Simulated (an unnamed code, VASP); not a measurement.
## Two plane-wave programs on Ga2SnO2

```
CELL_PARAMETERS angstrom
3.40000 0.00000 0.00000
-1.70000 2.94449 0.00000
0.00000 0.00000 8.00000
ATOMIC_POSITIONS crystal
Ga 0.66667 0.33333 0.33000
Ga 0.33333 0.66667 0.67000
Sn 0.00000 0.00000 0.00000
O 0.33333 0.66667 0.14000
O 0.66667 0.33333 0.86000
```

Alike in both runs: task relaxation of cell and atoms; functional PBE; k mesh 4 × 4 × 2; occupations gaussian, width 0.15 eV; no spin polarisation.

```csv
,VASP,unnamed code
version,VASP 6.6.1,unnamed code
potentials or method,"VASP PAW PBE potentials, release 64 (Ga_d, Sn_d, O)","scalar-relativistic, plane waves, PAW"
plane-wave cutoff (eV),600,420
valence electrons in the cell,52,52
```

```tsv
	VASP	unnamed code	unnamed code less VASP
gap on the k mesh at the Fermi level, each at its own relaxed structure (eV)	none	none	-
relaxed volume (Å³/atom)	16.03	16.13	+0.093
relaxed length of the cell vector where the two differ most in proportion (Å)	9.600	9.668	+0.0681
```

A gap of «none» marks a metal or a gap that the smearing closes.

The k mesh is coarse, so the values compare programs but aren't converged.

Cost of the runs:

|  | VASP | unnamed code |
| --- | --- | --- |
| wall time | not given | 32 s |
| run on | 1 core | 1 thread |
| processor | Intel Xeon 8259CL | Intel Xeon Platinum 8259CL (Skylake/Cascade Lake) |
| launch command | `mpirun -np 1 vasp_std > vasp.out` | `dft run input.yaml --threads 1 --pin off --max-ram 2560MiB --backend cpu --events-out ev --progress --plain --runs-dir out` |

Each time is that of a single run on a shared host, so it is rough. The unnamed code's time covers its whole relaxation, of 16 steps. The unnamed code was a development build.
